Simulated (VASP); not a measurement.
Set up this calculation in VASP 6.6.1, as the native input.

```
Task                               : single point
Functional                         : PBE-based global hybrid with 10 % exact exchange
Potentials or basis                : VASP PAW PBE potentials, release 64 (Cs_sv, Br)
Cutoff                             : 400 eV
k mesh                             : 2 × 2 × 2
Occupations                        : gaussian, width 0.01 eV
Spin                               : no spin polarisation
Dipole correction                  : no
Grid for exact exchange (PRECFOCK) : Normal
Share of exact exchange            : 0.1
Further INCAR settings             : ALGO = Normal; EDIFF = 1e-06; NBANDS = 15
```

CsBr:

```
Cs Br
1.0
     0.00000    4.09177    4.09177
     4.09177    0.00000    4.09177
     4.09177    4.09177    0.00000
Cs Br
1 1
Direct
  0.00000 0.00000 0.00000
  0.25000 0.25000 0.25000
```

The input as run:

POSCAR

```
CsBr
1.0
    0.0000000000      4.0917654322      4.0917654322
    4.0917654322      0.0000000000      4.0917654322
    4.0917654322      4.0917654322      0.0000000000
Cs Br
1 1
Direct
    0.0000000000      0.0000000000      0.0000000000
    0.2500000000      0.2500000000      0.2500000000
```

INCAR.step1

```
PREC = Accurate
ENCUT = 400
EDIFF = 1E-5
ISMEAR = 0
SIGMA = 0.01
LREAL = False
LASPH = True
NELM = 120
ALGO = Normal
ISIF = 2
LWAVE = True
LCHARG = False
GGA = PE
NBANDS = 15
GGA_COMPAT = False
```

INCAR.step2

```
PREC = Accurate
ENCUT = 400
EDIFF = 1E-6
ISMEAR = 0
SIGMA = 0.01
LREAL = False
LASPH = True
NELM = 120
ALGO = Normal
ISIF = 2
LWAVE = False
LCHARG = False
GGA = PE
LHFCALC = True
AEXX = 0.1
PRECFOCK = Normal
ISTART = 1
NBANDS = 15
GGA_COMPAT = False
```

KPOINTS

```
Automatic mesh
0
Gamma
  2 2 2
```

Potentials or basis: VASP PAW PBE potentials, release 64 (Cs_sv, Br).

Command:

```console
$ cat potpaw_PBE.64/Cs_sv/POTCAR potpaw_PBE.64/Br/POTCAR > POTCAR
$ cp INCAR.step1 INCAR
$ mpirun -np 1 vasp_std > vasp.out
$ cp INCAR.step2 INCAR
$ mpirun -np 1 vasp_std > vasp.out
```

Results of the run:

```
Pressure               : 0.0 GPa
Band gap on the k mesh : 4.70 eV (least direct gap 4.88 eV)
```

Caveat: the k points lie up to 0.66 Å⁻¹ apart; the structure was generated, so it needn't be the stable form of CsBr; the PAW data sets were made with another functional, which shifts forces and pressure a little; spin-orbit coupling is left out, which moves the levels of the heavy elements.

Wall time 62 s on 1 thread of Intel Xeon 8259CL, with other jobs on the host, peak memory 0.24 GiB.
